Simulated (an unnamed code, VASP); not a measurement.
One calculation of LaAgS2, two programs

The input POSCAR:

```
LaAgS2
1.0
    4.1300217139      0.0000000000      0.0000000000
    0.0000000000      4.1300217139      0.0000000000
    0.0000000000      0.0000000000      5.3011128257
Ag S La
1 2 1
Direct
    0.0000000000      0.0000000000      0.0000000000
    0.0000000000      0.0000000000      0.5000000000
    0.5000000000      0.5000000000      0.0000000000
    0.5000000000      0.5000000000      0.5000000000
```

The input INCAR.step1:

```
ALGO     = Normal         # electronic algorithm
EDIFF    = 1E-5           # SCF threshold, eV
ENCUT    = 520            # plane-wave cutoff, eV
GGA      = PE             # functional
ISIF     = 2              # what is computed and relaxed
ISMEAR   = -1             # smearing method
KPAR     = 4            
LASPH    = T              # aspherical terms in the spheres
LREAL    = F              # projectors in reciprocal space
LWAVE    = T              # write WAVECAR
NBANDS   = 25             # bands
NELM     = 80             # most SCF steps
PREC     = Accurate       # precision mode
SIGMA    = 0.02           # smearing width, eV
```

The input INCAR.step2:

```
ALGO     = Normal         # electronic algorithm
EDIFF    = 1E-6           # SCF threshold, eV
ENCUT    = 520            # plane-wave cutoff, eV
GGA      = PE             # functional
HFSCREEN = 0.2079         # screening, 1/A
ISIF     = 2              # what is computed and relaxed
ISMEAR   = -1             # smearing method
ISTART   = 1            
KPAR     = 4            
LASPH    = T              # aspherical terms in the spheres
LCHARG   = T              # write CHGCAR
LHFCALC  = T              # exact exchange
LREAL    = F              # projectors in reciprocal space
LVHAR    = T            
LWAVE    = F              # write WAVECAR
NBANDS   = 25             # bands
NELM     = 80             # most SCF steps
PREC     = Accurate       # precision mode
PRECFOCK = Normal       
SIGMA    = 0.02           # smearing width, eV
```

The input KPOINTS:

```
k-points
0
Gamma
  4 4 4
```

Input for the unnamed code:

```yaml
crystal:
  lattice:
    - [4.1300217139, 0.0, 0.0]
    - [0.0, 4.1300217139, 0.0]
    - [0.0, 0.0, 5.3011128257]
  atoms:
    - { symbol: Ag, position: [0.0, 0.0, 0.0] }
    - { symbol: S, position: [0.0, 0.0, 0.5] }
    - { symbol: La, position: [0.5, 0.5, 0.5] }
    - { symbol: S, position: [0.5, 0.5, 0.0] }
kpoints:
  mp_grid: { grid: [4, 4, 4] }
  band_path:
    path:
      - [0.0, 0.0, 0.0]
      - [0.0, 0.5, 0.0]
      - [0.5, 0.5, 0.0]
      - [0.0, 0.0, 0.5]
      - [0.0, 0.5, 0.5]
      - [0.5, 0.5, 0.5]
      - [0.15, 0.15, 0.5]
    npoints: 1
hamiltonian:
  xc: hse06
scf:
  occupations: { method: fermi_dirac, width: 0.02 }
  n_extra_bands: 5
output:
  forces: true
  stress: true
  eigenvalues: true
```

Change from the starting cell: uniaxial z strain -5.4%.

Alike in both runs: task single point; functional HSE06; k mesh 4 × 4 × 4; occupations fermi-dirac, width 0.02 eV; no spin polarisation.

|  | VASP | unnamed code |
| --- | --- | --- |
| version | VASP 6.6.1 | unnamed code |
| potentials or method | VASP PAW PBE potentials, release 64 (Ag, S, La) | plane waves, PAW |
| plane-wave cutoff (eV) | 520 | 420 |
| valence electrons in the cell | 34 | 42 |

The unnamed code gave:

- pressure (GPa): 6.2

Q: Estimate VASP's values.

A: Pressure (GPa): 6.0.

VASP's potentials hold 34 valence electrons a cell and the unnamed code's 42, so a difference there can come from the potentials and not from the codes. The unnamed code's warnings: stress exchange threshold loose, stress scf threshold loose.

Neither program's run includes spin-orbit coupling.
